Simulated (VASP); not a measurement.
# NaH (Fm-3m) in VASP: single point with LDA

Aim: the single point of NaH with LDA.

Program: VASP 6.6.1. These are calculated values, not measurements. Logs are shortened: lines on timing, memory, paths and dates and some standing lists are left out, and cuts for length are marked.

### Step 1. The cell of the first run

Symmetry: Fm-3m, No. 225, cubic system. Conventional cell: a = 4.691 Å, b = 4.691 Å, c = 4.691 Å, α = 90.00°, β = 90.00°, γ = 90.00°. Na (site symmetry m-3m) has 6 H at 2.35 Å within 3.1 Å. H (site symmetry m-3m) has 6 Na at 2.35 Å within 3.1 Å.

### Step 2. Single point, LDA

Contents of INCAR:

```
  ALGO = Normal
  EDIFF = 1E-6
  ENCUT = 520
  GGA = CA
  ISIF = 2
  ISMEAR = 0
  LASPH = T
  LCHARG = F
  LREAL = F
  LWAVE = F
  NBANDS = 11
  NELM = 60
  PREC = Accurate
  SIGMA = 0.05
```

Contents of KPOINTS:

```
k-points
0
Gamma
  12 12 12
```

Contents of POSCAR:

```
NaH
1.0
    3.1273112975      0.7818278244      0.7818278244
    0.7818278244      3.1273112975      0.7818278244
    0.7818278244      0.7818278244      3.1273112975
Na H
1 1
Direct
    0.0000000000      0.0000000000      0.0000000000
    0.5000000000      0.5000000000      0.5000000000
```

Potentials or basis: VASP PAW LDA potentials, release 64 (Na_pv, H).

Command:

```sh
cat potpaw_LDA.64/Na_pv/POTCAR potpaw_LDA.64/H/POTCAR > POTCAR
mpirun -np 1 vasp_std > vasp.out
```

OUTCAR:

```text
EDIFF = 1E-6
   ENCUT = 520
   GGA = CA
   ISIF = 2
   ISMEAR = 0
   LASPH = T
   LREAL = F
   NELM = 60
   PREC = Accurate

 ion  position               nearest neighbor table
   1  0.000  0.000  0.000-
   2  0.500  0.500  0.500-

  LATTYP: Found a face centered cubic cell.
 ALAT       =     4.6909669463

  Lattice vectors:

 A1 = (   3.1273112975,   0.7818278244,   0.7818278244)
 A2 = (   0.7818278244,   3.1273112975,   0.7818278244)
 A3 = (   0.7818278244,   0.7818278244,   3.1273112975)

Analysis of symmetry for initial positions (statically):
=====================================================================
 Subroutine PRICEL returns:
 Original cell was already a primitive cell.

 Routine SETGRP: Setting up the symmetry group for a
 face centered cubic supercell.

 Subroutine GETGRP returns: Found 48 space group operations
 (whereof 48 operations were pure point group operations)
 out of a pool of 48 trial point group operations.

The static configuration has the point symmetry O_h .

Analysis of symmetry for dynamics (positions and initial velocities):
=====================================================================
 Subroutine PRICEL returns:
 Original cell was already a primitive cell.

 Routine SETGRP: Setting up the symmetry group for a
 face centered cubic supercell.

 Subroutine GETGRP returns: Found 48 space group operations
 (whereof 48 operations were pure point group operations)
 out of a pool of 48 trial point group operations.

The dynamic configuration has the point symmetry O_h .

 Subroutine INISYM returns: Found 48 space group operations
 (whereof 48 operations are pure point group operations),
 and found     1 'primitive' translations

----------------------------------------------------------------------------------------

                                     Primitive cell

  volume of cell :      25.8064

  direct lattice vectors                    reciprocal lattice vectors
     3.127311297  0.781827824  0.781827824     0.355292776 -0.071058555 -0.071058555
     0.781827824  3.127311297  0.781827824    -0.071058555  0.355292776 -0.071058555
     0.781827824  0.781827824  3.127311297    -0.071058555 -0.071058555  0.355292776

  length of vectors
     3.317014538  3.317014538  3.317014538     0.369231083  0.369231083  0.369231083

  position of ions in fractional coordinates (direct lattice)
     0.000000000  0.000000000  0.000000000
     0.500000000  0.500000000  0.500000000

  ion indices of the primitive-cell ions
   primitive index   ion index
                 1           1
                 2           2

----------------------------------------------------------------------------------------

 KPOINTS: k-points

Automatic generation of k-mesh.
 Grid dimensions read from file:
 generate k-points for:   12   12   12

 Generating k-lattice:

  Cartesian coordinates                     Fractional coordinates (reciprocal lattice)
     0.029607731 -0.005921546 -0.005921546     0.083333333 -0.000000000 -0.000000000
    -0.005921546  0.029607731 -0.005921546    -0.000000000  0.083333333 -0.000000000
    -0.005921546 -0.005921546  0.029607731    -0.000000000 -0.000000000  0.083333333

  Length of vectors
     0.030769257  0.030769257  0.030769257

  Shift w.r.t. Gamma in fractional coordinates (k-lattice)
     0.000000000  0.000000000  0.000000000

 Subroutine IBZKPT returns following result:
 ===========================================

 Found     72 irreducible k-points:

 Following reciprocal coordinates:
            Coordinates               Weight
  0.000000  0.000000  0.000000      1.000000
  0.083333 -0.000000 -0.000000      8.000000
  0.166667  0.000000  0.000000      8.000000
  0.250000  0.000000  0.000000      8.000000
  0.333333 -0.000000 -0.000000      8.000000
  0.416667 -0.000000 -0.000000      8.000000
[... 16 lines left out ...]
  0.500000  0.166667 -0.000000     24.000000
 -0.416667  0.166667 -0.000000     24.000000
 [... further k-points ...]
   k-points           NKPTS =     72   k-points in BZ     NKDIM =     72   number of bands    NBANDS=     11
   number of dos      NEDOS =    301   number of ions     NIONS =      2
   total plane-waves  NPLWV =  21952
   dimension x,y,z NGX =    28 NGY =   28 NGZ =   28
   dimension x,y,z NGXF=    56 NGYF=   56 NGZF=   56
   ions per type =               1   1
   NGX,Y,Z   is equivalent  to a cutoff of  14.03, 14.03, 14.03 a.u.
   NGXF,Y,Z  is equivalent  to a cutoff of  28.07, 28.07, 28.07 a.u.
 SYSTEM =  unknown system
   PREC   = accura    normal or accurate (medium, high low for compatibility)
   ISTART =      0    job   : 0-new  1-cont  2-samecut
   ICHARG =      2    charge: 1-file 2-atom 10-const
   ISPIN  =      1    spin polarized calculation?
   LNONCOLLINEAR =      F non collinear calculations
   LSORBIT =      F    spin-orbit coupling
   LASPH  =      T    aspherical Exc in radial PAW
   ENCUT  =  520.0 eV  38.22 Ry    6.18 a.u.   6.17  6.17  6.17*2*pi/ulx,y,z
   NELM   =     60;   NELMIN=  2; NELMDL= -5     # of ELM steps
   EDIFF  = 0.1E-05   stopping-criterion for ELM
   LREAL  =      F    real-space projection
[... 7 lines left out ...]
   TEBEG  =    0.0;   TEEND  =   0.0 temperature during run
   PSTRESS=    0.0 pullay stress
   NELECT =       8.0000    total number of electrons
   NUPDOWN=      -1.0000    fix difference up-down
   EMIN   =  10.00;   EMAX   =-10.00  energy-range for DOS
   EFERMI =   0.00;   METHOD = LEGACY
   ISMEAR =     0;   SIGMA  =   0.05  broadening in eV -4-tet -1-fermi 0-gaus
   EFERMI_NEDOS =   21; number of points for ismear=-14 and -15
   IALGO  =     38    algorithm
   IMIX   =      4    mixing-type and parameters
     AMIX     =   0.40;   BMIX     =  1.00
     AMIX_MAG =   1.60;   BMIX_MAG =  1.00
  volume/ion in A,a.u.               =      12.90        87.08
  Fermi-wavevector in a.u.,A,eV,Ry     =   1.107973  2.093765 16.702564  1.227604
  Thomas-Fermi vector in A             =   2.244494
   LORBIT       =      0    0 simple, 1 ext, 2 COOP (PROOUT), +10 PAW based schemes
   GGA     = CA    functional components
   LHFCALC =     F    Hartree Fock is set to
   AEXX    =    0.0000 exact exchange contribution
   IVDW    =     0    specifies the selected vdW correction
   LEPSILON=     F    determine dielectric tensor
   LRPA    =     F    only Hartree local field effects (RPA)
 non-spin polarized calculation
 Gauss-broadening in eV      SIGMA  =   0.05
  energy-cutoff  :      520.00
  volume of cell :       25.81
 maximum number of plane-waves:       725
 NGX is ok and might be reduce to    28

 number of electron       8.0000002 magnetization

 Free energy of the ion-electron system (eV)
  ---------------------------------------------------
  ext. energy  EPLUGINS =         0.00000000
  ---------------------------------------------------
  free energy    TOTEN  =        -5.40841510 eV

  energy without entropy =       -5.40841510  energy(sigma->0) =       -5.40841510

 E-fermi :  -0.5858     XC(G=0):  -8.5558

 val. band max:       -0.9172966637   @ k =  -0.2500   0.5000   0.2500
 cond. band min:       2.6278616053   @ k =   0.5000   0.0000   0.0000
 fundamental gap:      3.5451582690
 Fermi energy:        -0.5857778123

 k-point     1 :       0.0000    0.0000    0.0000
  band No.  band energies     occupation
      1     -22.9472      2.00000
      2     -22.9472      2.00000
      3     -22.9472      2.00000
      4      -4.9695      2.00000
      5      10.2806      0.00000
      6      14.9239      0.00000
      7      14.9239      0.00000
      8      14.9239      0.00000
      9      16.1567      0.00000
     10      16.1567      0.00000
     11      16.1567      0.00000

 k-point     2 :       0.0833   -0.0000   -0.0000
  band No.  band energies     occupation
      1     -22.9562      2.00000
      2     -22.9482      2.00000
      3     -22.9482      2.00000
      4      -4.8376      2.00000
      5       9.8098      0.00000
      6      13.1760      0.00000
      7      14.5022      0.00000
      8      14.5022      0.00000
      9      16.6678      0.00000
     10      16.6678      0.00000
     11      16.8960      0.00000

 k-point     3 :       0.1667    0.0000    0.0000
  band No.  band energies     occupation
      1     -22.9809      2.00000
      2     -22.9510      2.00000
      3     -22.9510      2.00000
      4      -4.4502      2.00000
      5       8.3962      0.00000
      6      11.7384      0.00000
      7      13.8888      0.00000
      8      13.8888      0.00000
      9      17.2436      0.00000
     10      17.2436      0.00000
     11      17.7508      0.00000

 k-point     4 :       0.2500    0.0000    0.0000
  band No.  band energies     occupation
      1     -23.0142      2.00000
      2     -22.9549      2.00000
      3     -22.9549      2.00000
      4      -3.8350      2.00000
      5       6.5019      0.00000
      6      10.9886      0.00000
      7      13.3768      0.00000
      8      13.3768      0.00000
      9      16.9806      0.00000
     10      16.9806      0.00000
     11      18.5870      0.00000

 k-point     5 :       0.3333   -0.0000   -0.0000
  band No.  band energies     occupation
      1     -23.0471      2.00000
      2     -22.9588      2.00000
      3     -22.9588      2.00000
      4      -3.0538      2.00000
      5       4.6761      0.00000
      6      10.5715      0.00000
      7      13.0030      0.00000
      8      13.0030      0.00000
      9      16.4584      0.00000
     10      16.4584      0.00000
     11      18.8906      0.00000

 k-point     6 :       0.4167   -0.0000   -0.0000
  band No.  band energies     occupation
      1     -23.0710      2.00000
      2     -22.9616      2.00000
      3     -22.9616      2.00000
      4      -2.2646      2.00000
      5       3.2362      0.00000
      6      10.3523      0.00000
      7      12.7757      0.00000
      8      12.7757      0.00000
      9      16.0932      0.00000
     10      16.0932      0.00000
     11      18.7867      0.00000

 k-point     7 :       0.5000    0.0000    0.0000
  band No.  band energies     occupation
      1     -23.0796      2.00000
      2     -22.9627      2.00000
      3     -22.9627      2.00000
      4      -1.8755      2.00000
      5       2.6279      0.00000
      6      10.2840      0.00000
      7      12.6994      0.00000
      8      12.6994      0.00000
      9      15.9669      0.00000
     10      15.9669      0.00000
     11      18.7039      0.00000

 k-point     8 :       0.0833    0.0833    0.0000
  band No.  band energies     occupation
      1     -22.9561      2.00000
      2     -22.9501      2.00000
      3     -22.9501      2.00000
      4      -4.7941      2.00000
      5       9.7176      0.00000
      6      13.6393      0.00000
      7      13.6895      0.00000
      8      13.6895      0.00000
      9      16.4945      0.00000
     10      17.7521      0.00000
     11      17.7521      0.00000
[... 141 lines left out ...]
 k-point    19 :       0.1667    0.1667    0.0000
  band No.  band energies     occupation
      1     -22.9797      2.00000
      2     -22.9582      2.00000
      3     -22.9582      2.00000
      4      -4.2852      2.00000
      5       8.4068      0.00000
      6      12.0373      0.00000
      7      12.3329      0.00000
      8      12.3329      0.00000
      9      16.1437      0.00000
     10      18.4054      0.00000
     11      20.1823      0.00000

 k-point    20 :       0.2500    0.1667    0.0000
  band No.  band energies     occupation
      1     -23.0007      2.00000
      2     -22.9632      2.00000
      3     -22.9624      2.00000
      4      -3.8397      2.00000
      5       7.3699      0.00000
      6      10.3313      0.00000
      7      11.8279      0.00000
      8      13.1008      0.00000
      9      15.3723      0.00000
     10      18.4626      0.00000
     11      20.4424      0.00000

 k-point    21 :       0.3333    0.1667   -0.0000
  band No.  band energies     occupation
      1     -23.0273      2.00000
      2     -22.9678      2.00000
      3     -22.9676      2.00000
      4      -3.1949      2.00000
      5       5.9216      0.00000
      6       9.1371      0.00000
      7      11.5256      0.00000
      8      13.4586      0.00000
      9      15.4640      0.00000
     10      18.3835      0.00000
     11      19.5995      0.00000

 k-point    22 :       0.4167    0.1667   -0.0000
  band No.  band energies     occupation
      1     -23.0507      2.00000
      2     -22.9747      2.00000
      3     -22.9700      2.00000
      4      -2.4374      2.00000
      5       4.4423      0.00000
      6       8.4049      0.00000
      7      11.4310      0.00000
      8      13.1542      0.00000
      9      16.1824      0.00000
     10      18.7846      0.00000
     11      18.9186      0.00000

 k-point    23 :       0.5000    0.1667   -0.0000
  band No.  band energies     occupation
      1     -23.0647      2.00000
      2     -22.9813      2.00000
      3     -22.9699      2.00000
      4      -1.7852      2.00000
      5       3.3667      0.00000
      6       7.9407      0.00000
      7      11.5495      0.00000
      8      12.9530      0.00000
      9      16.4700      0.00000
     10      18.1343      0.00000
     11      20.3843      0.00000

 k-point    24 :      -0.4167    0.1667   -0.0000
  band No.  band energies     occupation
      1     -23.0659      2.00000
      2     -22.9854      2.00000
      3     -22.9672      2.00000
      4      -1.6640      2.00000
      5       3.1978      0.00000
      6       7.6799      0.00000
      7      11.8870      0.00000
      8      12.9887      0.00000
      9      16.6175      0.00000
     10      17.6627      0.00000
     11      21.5325      0.00000

 [... further k-points ...]
[... 5 lines left out ...]
  --------------------------------------------------------------------------------------
  -------------------------------------------------------------------------------------
  Total       -0.0122032     -0.0122032     -0.0122032     -0.0000000     -0.0000000     -0.0000000
  in kB       -0.7576289     -0.7576289     -0.7576289     -0.0000000     -0.0000000     -0.0000000
  external PRESSURE =      -0.7576289 kB  Pullay stress =       0.0000000 kB

 VOLUME and BASIS-vectors are now :
 -----------------------------------------------------------------------------
  energy-cutoff  :      520.00
  volume of cell :       25.81
      direct lattice vectors                 reciprocal lattice vectors
     3.127311297  0.781827824  0.781827824     0.355292776 -0.071058555 -0.071058555
     0.781827824  3.127311297  0.781827824    -0.071058555  0.355292776 -0.071058555
     0.781827824  0.781827824  3.127311297    -0.071058555 -0.071058555  0.355292776

 POSITION                                       TOTAL-FORCE (eV/Angst)
 -----------------------------------------------------------------------------------
      0.00000      0.00000      0.00000        -0.000000      0.000000     -0.000000
      2.34548      2.34548      2.34548         0.000000     -0.000000      0.000000
 -----------------------------------------------------------------------------------
    total drift:                               -0.000000     -0.000000     -0.000000

  FREE ENERGIE OF THE ION-ELECTRON SYSTEM (eV)
  ---------------------------------------------------
  free  energy   TOTEN  =        -5.4084150973 eV

  energy  without entropy=       -5.4084150973  energy(sigma->0) =       -5.40841510
```

Run time: 20 s. Hardware: 1 thread of Intel Xeon Platinum 8259CL at 2.50GHz (Skylake/Cascade Lake), shared host; peak memory 0.14 GiB.

Results:

```
Free energy            : -5.4084 eV
Pressure               : -0.1 GPa
Band gap on the k mesh : 3.55 eV (least direct gap 4.50 eV)
```

Levels at points of the mesh, in eV from the valence-band top:
```
           k point  band 1  band 2  band 3  band 4  band 5  band 6  band 7  band 8  band 9
(0.00, 0.00, 0.00)  -22.03  -22.03  -22.03   -4.05   11.20   15.84   15.84   15.84   17.07
(0.50, 0.00, 0.00)  -22.16  -22.05  -22.05   -0.96    3.55   11.20   13.62   13.62   16.88
(0.50, 0.50, 0.00)  -22.15  -22.07  -22.07   -0.22    4.47    9.98   10.88   10.88   12.35
```
